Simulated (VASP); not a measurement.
Set up this calculation in VASP 6.6.1, as the native input.

| Property | Result |
| --- | --- |
| Task | single point |
| Functional | PBEsol |
| Potentials or basis | VASP PAW PBE potentials, release 64 (Al, Lu, As) |
| Cutoff | 520 eV |
| k mesh | 4 × 4 × 4 |
| Occupations | fermi-dirac, width 0.039 eV |
| Spin | no spin polarisation |
| Dipole correction | no |
| Further INCAR settings | ALGO = Normal; EDIFF = 1e-06; NBANDS = 27 |

The structure of LuAlAs2 lies in POSCAR:

```
LuAlAs2
1.0
    1.9452180000      1.1230720000      6.3301180000
   -1.9452180000      1.1230720000      6.3301180000
    0.0000000000     -2.2461440000      6.3301180000
Al Lu As
1 1 2
Direct
    0.9964783870      0.0060803956     -0.0107527847
    0.4828772139      0.5278639455      0.4954032758
    0.2320213374      0.2515595074      0.2983148482
    0.7922535453      0.7767385748      0.6792018314
```

The input as run:

INCAR

```
ALGO = Normal
EDIFF = 1E-6
ENCUT = 520
GGA = PS
ISIF = 2
ISMEAR = -1
LASPH = True
LCHARG = False
LREAL = False
LWAVE = False
NBANDS = 27
NELM = 60
PREC = Accurate
SIGMA = 0.039
```

KPOINTS

```
k-points
0
Gamma
  4 4 4
```

Potentials or basis: VASP PAW PBE potentials, release 64 (Al, Lu, As).

The run is started by

```console
$ cat potpaw_PBE.64/Al/POTCAR potpaw_PBE.64/Lu/POTCAR potpaw_PBE.64/As/POTCAR > POTCAR
$ mpirun -np 1 vasp_std > vasp.out
```

It gave:

The pressure is 0.0 GPa. The largest force is 1.456 eV/Å and the band gap on the k mesh is zero (band 19 reaches 5.44 eV, above the bottom of band 20 at 4.60 eV).

Caveat: the k points lie up to 0.47 Å⁻¹ apart; the PAW data sets were made with another functional, which shifts forces and pressure a little; spin-orbit coupling is left out, which moves the levels of the heavy elements.

Wall time 2.8 min on 1 thread of Intel(R) Xeon(R) Platinum 8375C CPU @ 2.90GHz (Ice Lake) (shared host), peak memory 0.41 GiB.
